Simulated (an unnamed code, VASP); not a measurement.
**BaTiO3 in VASP and in the unnamed code**

```
Ba Ti O
1.0
     3.65524    0.00000    0.00000
     0.00000    3.65524    0.00000
     0.00000    0.00000    3.65524
Ba Ti O
1 1 3
Direct
  0.50000 0.50000 0.57200
  0.00000 0.00000 0.07200
  0.00000 0.50000 0.07200
  0.50000 0.00000 0.07200
  0.00000 0.00000 0.57200
```

Alike in both runs: task single point; functional PBE; k mesh 8 × 8 × 8; occupations gaussian, width 0.02 eV; no spin polarisation; Hubbard terms Ti d U = 4.0 eV.

|  | VASP | unnamed code |
| --- | --- | --- |
| version | VASP 6.6.1 | unnamed code |
| potentials or method | VASP PAW PBE potentials, release 64 (Ba_sv, Ti_sv, O_h), cutoff 910 eV | scalar-relativistic, plane waves, PAW |
| valence electrons in the cell | 40 | 40 |

|  | VASP | unnamed code | unnamed code less VASP |
| --- | --- | --- | --- |
| gap on the k mesh at the Fermi level (eV) | 2.55 | 2.58 | +0.032 |
| least direct gap on the mesh (eV) | 2.55 | 2.58 | +0.032 |

The programs project onto different local orbitals, so the same U acts differently, and such runs can settle in different states.

Neither program's run includes spin-orbit coupling. Noted on VASP's run: the cutoff is short for stress, so the pressure is rough.

Time and hardware:

|  | VASP | unnamed code |
| --- | --- | --- |
| wall time | not given | 11 s |
| run on | 1 core | 1 thread |
| processor | AMD EPYC 7R43 (Zen 3) | Intel Xeon at 2.7 GHz |
| launch command | `mpirun -np 1 vasp_std > vasp.out` | `dft run input.yaml --threads 1 --pin off --max-ram 2560MiB --backend cpu --events-out ev --progress --plain --runs-dir out` |

Each time is that of a single run on a host shared with other jobs, which can slow it. A run may also have computed things that aren't shown. The unnamed code was a development build.
